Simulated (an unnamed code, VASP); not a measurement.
## HfTe5Mo: VASP beside the unnamed code

INCAR

```
SYSTEM = HfTe5Mo
PREC     = Accurate       ! precision mode
ENCUT    = 500            ! plane-wave cutoff, eV
EDIFF    = 1E-6           ! SCF threshold, eV
ISMEAR   = 0              ! smearing method
SIGMA    = 0.1            ! smearing width, eV
LREAL    = .FALSE.        ! projectors in reciprocal space
LASPH    = .TRUE.         ! aspherical terms in the spheres
NELM     = 120            ! most SCF steps
ALGO     = Normal         ! electronic algorithm
ISIF     = 2              ! what is computed and relaxed
LWAVE    = .FALSE.        ! write WAVECAR
LCHARG   = .FALSE.        ! write CHGCAR
GGA      = PE             ! functional
NBANDS   = 67             ! bands
GGA_COMPAT= .FALSE.
```

The input KPOINTS:

```
Automatic mesh
0
G
  6 8 2
  0 0 0
```

Contents of POSCAR:

```
HfTe5Mo
1.0
    6.0793118227      0.0000000000     -0.0101258725
    0.0000000000      3.7206491744      0.0000000000
   -1.4181075972      0.0000000000     18.6111494026
Hf Te Mo
2 10 2
Direct
    0.2721569173      0.2500000000      0.5916768007
    0.7278430827      0.7500000000      0.4083231993
    0.8865442656      0.2500000000      0.8893423572
    0.5998451897      0.2500000000      0.0780060017
    0.1134557344      0.7500000000      0.1106576428
    0.4001548103      0.7500000000      0.9219939983
    0.5349869907      0.7500000000      0.6860197282
    0.0529280053      0.7500000000      0.6852919965
    0.2428314832      0.7500000000      0.4700462099
    0.4650130093      0.2500000000      0.3139802718
    0.9470719947      0.2500000000      0.3147080035
    0.7571685168      0.2500000000      0.5299537901
    0.1788835241      0.2500000000      0.0067941294
    0.8211164759      0.7500000000      0.9932058706
```

Input for the unnamed code:

```yaml
crystal:
  lattice:
    - [6.0793118227, 0.0, -0.0101258725]
    - [0.0, 3.7206491744, 0.0]
    - [-1.4181075972, 0.0, 18.6111494026]
  atoms:
    - { symbol: Hf, position: [0.2721569173, 0.25, 0.5916768007] }
    - { symbol: Hf, position: [0.7278430827, 0.75, 0.4083231993] }
    - { symbol: Te, position: [0.8865442656, 0.25, 0.8893423572] }
    - { symbol: Te, position: [0.5998451897, 0.25, 0.0780060017] }
    - { symbol: Te, position: [0.1134557344, 0.75, 0.1106576428] }
    - { symbol: Te, position: [0.4001548103, 0.75, 0.9219939983] }
    - { symbol: Te, position: [0.5349869907, 0.75, 0.6860197282] }
    - { symbol: Te, position: [0.0529280053, 0.75, 0.6852919965] }
    - { symbol: Te, position: [0.2428314832, 0.75, 0.4700462099] }
    - { symbol: Te, position: [0.4650130093, 0.25, 0.3139802718] }
    - { symbol: Te, position: [0.9470719947, 0.25, 0.3147080035] }
    - { symbol: Te, position: [0.7571685168, 0.25, 0.5299537901] }
    - { symbol: Mo, position: [0.1788835241, 0.25, 0.0067941294] }
    - { symbol: Mo, position: [0.8211164759, 0.75, 0.9932058706] }
basis:
  ecutwfc: 420
kpoints:
  mp_grid: { grid: [6, 8, 2] }
  band_path:
    path:
      - [0.0, 0.0, 0.0]
      - [0.0, 0.5, 0.0]
      - [0.0, 0.5, 0.5]
      - [0.0, 0.0, 0.5]
      - [0.0, 0.0, 0.0]
      - [-0.5, 0.0, 0.5]
      - [-0.5, 0.5, 0.5]
      - [0.0, 0.5, 0.0]
      - [-0.5, 0.5, 0.0]
      - [-0.5, 0.0, 0.0]
      - [0.0, 0.0, 0.0]
    npoints: 10
hamiltonian:
  xc: pbe
scf:
  occupations: { method: gaussian, width: 0.1 }
  n_extra_bands: 35
output:
  forces: true
  stress: true
  eigenvalues: true
  populations: true
  dos: { projected: true, de: 0.02, nscf_kmesh: { grid: [8, 10, 3] } }
  bader: false
  write_density: true
  write_potential: true
  elf: true
  volumetric_format: npy
```

Alike in both runs: task single point; functional PBE; k mesh 6 × 8 × 2; occupations gaussian, width 0.1 eV; no spin polarisation.

```csv
,VASP,unnamed code
version,VASP 6.6.1,unnamed code
potentials or method,"VASP PAW PBE potentials, release 64 (Hf_pv, Te, Mo_sv)","scalar-relativistic, plane waves, PAW"
plane-wave cutoff (eV),500,420
valence electrons in the cell,108,240
```

The unnamed code gave:

- gap on the k mesh at the Fermi level (eV): none
- pressure (GPa): 0.0
- rms of the force components (eV/Å): 0.001

Problem. What did VASP give for the same quantities?

Solution. gap on the k mesh at the Fermi level (eV): none; pressure (GPa): -0.1; rms of the force components (eV/Å): 0.009.

Atom by atom the forces differ by 0.009 eV/Å (rms over components). A gap of «none» marks a metal or a gap that the smearing closes. VASP's potentials hold 108 valence electrons a cell and the unnamed code's 240, so a difference there can come from the potentials and not from the codes. The unnamed code's warnings: k point list ram cut.

Neither program's run includes spin-orbit coupling.

Run times:

|  | VASP | unnamed code |
| --- | --- | --- |
| wall time | not given | 11 min |
| run on | 1 core | 1 thread |
| processor | virtual AMD Turin | Intel Xeon Platinum 8259CL (Skylake/Cascade Lake) |
| launch command | `mpirun -np 1 vasp_std > vasp.out` | `dft run input.yaml --threads 1 --pin off --max-ram 2560MiB --backend cpu --events-out ev --progress --plain --runs-dir out` |

Each run was timed once on a shared host, so it is rough. A run may also have computed things that aren't shown. The unnamed code was a development build.
